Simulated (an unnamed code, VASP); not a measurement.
## One calculation of Eu, two programs

File POSCAR:

```
Eu
1.0
   -2.2274745855      2.2274745855      2.2274745855
    2.2274745855     -2.2274745855      2.2274745855
    2.2274745855      2.2274745855     -2.2274745855
Eu
1
Direct
    0.0000000000      0.0000000000      0.0000000000
```

File INCAR.step1:

```
SYSTEM = Eu
ALGO = Normal
EDIFF = 1E-4
ENCUT = 520
GGA = PE
ISMEAR = 1
ISPIN = 2
LASPH = .True.
LCHARG = .False.
LMAXMIX = 6
LREAL = .False.
LWAVE = .True.
MAGMOM = 7.31
NBANDS = 18
NELM = 150
PREC = Accurate
SIGMA = 0.2
```

File INCAR.step2:

```
SYSTEM = Eu
ALGO = Normal
EDIFF = 1E-6
ENCUT = 520
ISIF = 2
ISMEAR = 1
ISPIN = 2
ISTART = 1
LASPH = .True.
LCHARG = .False.
LMAXMIX = 6
LMIXTAU = .True.
LORBIT = 11
LREAL = .False.
LWAVE = .False.
MAGMOM = 7.31
METAGGA = R2SCAN
NBANDS = 18
NELM = 150
PREC = Accurate
SIGMA = 0.2
```

Contents of KPOINTS:

```
k-points
0
Gamma
  10 10 10
  0 0 0
```

Input for the unnamed code:

```yaml
crystal:
  lattice:
    - [-2.2274745855, 2.2274745855, 2.2274745855]
    - [2.2274745855, -2.2274745855, 2.2274745855]
    - [2.2274745855, 2.2274745855, -2.2274745855]
  atoms:
    - { symbol: Eu, position: [0.0, 0.0, 0.0], spin: 7.31 }
hamiltonian:
  xc: r2scan
  pseudopotentials:
    kind: paw
    paw:
      Eu: "pseudopotentials/Eu.paw"
basis:
  ecutwfc: 500
  fft_grid_basis: typed
kpoints:
  mp_grid: { grid: [10, 10, 10], shift: [0, 0, 0] }
magnetization:
  spin_polarized: true
scf:
  occupations: { method: cold, width: 0.2 }
  lower_state_search: "off"
output:
  stress: true
```

Alike in both runs: task single point; functional r2SCAN; k mesh 10 × 10 × 10; collinear spin.

|  | VASP | unnamed code |
| --- | --- | --- |
| version | VASP 6.6.1 | unnamed code |
| potentials or method | VASP PAW PBE potentials, release 64 (Eu) | plane waves (500 eV) with PAW, scalar-relativistic |
| plane-wave cutoff (eV) | 520 | 500 |
| occupations | methfessel-paxton of order 1, width 0.2 eV | cold, width 0.2 eV |
| valence electrons in the cell | 17 | 17 |

VASP gave:

| Quantity | Value |
| --- | --- |
| pressure (GPa) | -0.4 |
| net moment per atom (μB) | 7.71 |
| size of the moment on the site where the two differ most (μB) | 6.70 |

Which values does the unnamed code return?

Pressure (GPa): -0.5; net moment per atom (μB): 7.99; size of the moment on the site where the two differ most (μB): 7.39.

The net moments are unlike, so the other rows may belong to different states. VASP's potentials were made for PBE, not for r2SCAN. Site moments also hang on the region over which each program counts them. The unnamed code's warnings: stability check not made.

Neither program's run includes spin-orbit coupling.

Run times:

- unnamed code: 12 s of wall time on 2 threads of an Arm Neoverse V2, started by `dft run input.yaml --threads 2 --pin off --max-ram 5120MiB --backend cpu --events-out ev --progress --plain --runs-dir out`.

Each time is that of a single run on a host shared with other jobs, which can slow it. A run may also have computed things that aren't shown. The unnamed code was a development build.
